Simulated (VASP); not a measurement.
The system is InSe.

```
CELL_PARAMETERS angstrom
4.04733 0.00000 0.00000
-2.02366 3.50509 0.00000
0.00000 0.00000 18.05206
ATOMIC_POSITIONS crystal
In 0.33333 0.66667 0.07739
In 0.33333 0.66667 0.92261
In 0.00000 0.00000 0.42261
In 0.00000 0.00000 0.57739
Se 0.33333 0.66667 0.35298
Se 0.33333 0.66667 0.64702
Se 0.66667 0.33333 0.14700
Se 0.66667 0.33333 0.85300
```

- Program: VASP 6.6.1
- Task: relaxation of cell and atoms
- Functional: PBE
- Dispersion: D4
- Potentials or basis: VASP PAW PBE potentials, release 64 (In_d, Se)
- Cutoff: 600 eV
- k mesh: 8 × 8 × 2
- Occupations: fermi-dirac, width 0.05 eV
- Spin: no spin polarisation

At the start: pressure -0.1 GPa; volume 32.01 Å³/atom.

Question: How do energy, volume and symmetry change on relaxing?

Answer: Over 20 steps the energy falls by 19.2 meV/atom and the volume is 29.32 Å³/atom (-8.4 %); space group P-6m2 (No. 187, to 0.1 Å) before and after.

Step by step:
| step | energy change (eV) | largest force (eV/Å) | pressure (GPa) | volume (Å³) |
| --- | --- | --- | --- | --- |
| 1 | 0.0000 | 0.2577 | -0.09 | 256.09 |
| 2 | -0.0124 | 0.1558 | -0.28 | 255.44 |
| 3 | -0.0150 | 0.1695 | -0.40 | 255.06 |
| 4 | -0.0242 | 0.1664 | -0.16 | 252.82 |
| 5 | -0.0341 | 0.1589 | 0.32 | 248.19 |
| 6 | -0.0446 | 0.1278 | 0.16 | 247.82 |
| 7 | -0.0619 | 0.0602 | -0.23 | 246.83 |
| 8 | -0.0538 | 0.1820 | -0.96 | 244.86 |
| 9 | -0.0654 | 0.0585 | -0.50 | 246.14 |
| 10 | -0.0707 | 0.0581 | -0.50 | 245.45 |
| 11 | -0.0858 | 0.0572 | -0.44 | 243.40 |
| 12 | -0.1114 | 0.0614 | -0.33 | 239.30 |
| 13 | -0.1316 | 0.1107 | 0.13 | 231.11 |
| 14 | -0.1322 | 0.0899 | -0.01 | 233.18 |
| 15 | -0.1445 | 0.0748 | 0.01 | 233.16 |
| 16 | -0.1494 | 0.1201 | 0.04 | 233.12 |
| 17 | -0.1494 | 0.1352 | 0.04 | 233.12 |
| 18 | -0.1520 | 0.0690 | 0.11 | 233.30 |
| 19 | -0.1528 | 0.0290 | 0.16 | 233.51 |
| 20 | -0.1532 | 0.0071 | -0.04 | 234.52 |

Final structure:
```
In Se
1.0
     4.03661    0.00000    0.00000
    -2.01830    3.49580    0.00000
     0.00000    0.00000   16.61950
In Se
4 4
Direct
  0.33333 0.66667 0.08400
  0.33333 0.66667 0.91600
  0.00000 0.00000 0.41599
  0.00000 0.00000 0.58401
  0.33333 0.66667 0.33871
  0.33333 0.66667 0.66129
  0.66667 0.33333 0.16139
  0.66667 0.33333 0.83861
```

Timing: the PBE+D4 cell relaxation behind this (8 atoms in its input) needed 30 min of wall time on one MPI rank of Intel Xeon 6975P-C (Granite Rapids). The command was `mpirun -np 1 vasp_std > vasp.out`. The host was shared with other jobs.
